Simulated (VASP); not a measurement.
Set up this calculation in VASP 6.6.1, as the native input.

```
Task                   : single point
Functional             : LDA
Potentials or basis    : VASP PAW LDA potentials, release 64 (Sn_d, O)
Cutoff                 : 520 eV
k mesh                 : 8 × 8 × 8
Occupations            : gaussian, width 0.01 eV
Spin                   : no spin polarisation
Dipole correction      : no
Further INCAR settings : ALGO = Normal; EDIFF = 1e-07; NBANDS = 35
```

The structure of SnO2 lies in POSCAR:

```
SnO2
1.0
   -1.9866453137      1.9866453137      5.0892908565
    1.9866453137     -1.9866453137      5.0892908565
    1.9866453137      1.9866453137     -5.0892908565
Sn O
2 4
Direct
    0.7500000000      0.2500000000      0.5000000000
    0.0000000000      0.0000000000      0.0000000000
    0.7965230000      0.7965230000      0.0000000000
    0.9534770000      0.4534770000      0.5000000000
    0.2034770000      0.2034770000      0.0000000000
    0.5465230000      0.0465230000      0.5000000000
```

The input as run:

INCAR

```
SYSTEM = SnO2
PREC     = Accurate       ! precision mode
ENCUT    = 520            ! plane-wave cutoff, eV
EDIFF    = 1E-7           ! SCF threshold, eV
ISMEAR   = 0              ! smearing method
SIGMA    = 0.01           ! smearing width, eV
LREAL    = .False.        ! projectors in reciprocal space
LASPH    = .True.         ! aspherical terms in the spheres
NELM     = 60             ! most SCF steps
ALGO     = Normal         ! electronic algorithm
ISIF     = 2              ! what is computed and relaxed
LWAVE    = .False.        ! write WAVECAR
LCHARG   = .True.         ! write CHGCAR
GGA      = CA             ! functional
LELF     = .True.         ! ELF
LVHAR    = .True.       
NBANDS   = 35             ! bands
```

KPOINTS

```
regular mesh
0
Gamma
  8 8 8
  0 0 0
```

Potentials or basis: VASP PAW LDA potentials, release 64 (Sn_d, O).

The run is started by

```console
$ cat potpaw_LDA.64/Sn_d/POTCAR potpaw_LDA.64/O/POTCAR > POTCAR
$ mpirun -np 1 vasp_std > vasp.out
```

It gave:

| Quantity | Value |
| --- | --- |
| Pressure | 0.6 GPa |
| Largest force | 0.034 eV/Å |
| Band gap on the k mesh | 1.74 eV (least direct gap 2.14 eV) |

Caveat: spin-orbit coupling is left out, which moves the levels of the heavy elements.

It took 5.4 min on 1 thread of Intel(R) Xeon(R) Platinum 8488C (Sapphire Rapids) (shared host), peak memory 0.32 GiB.
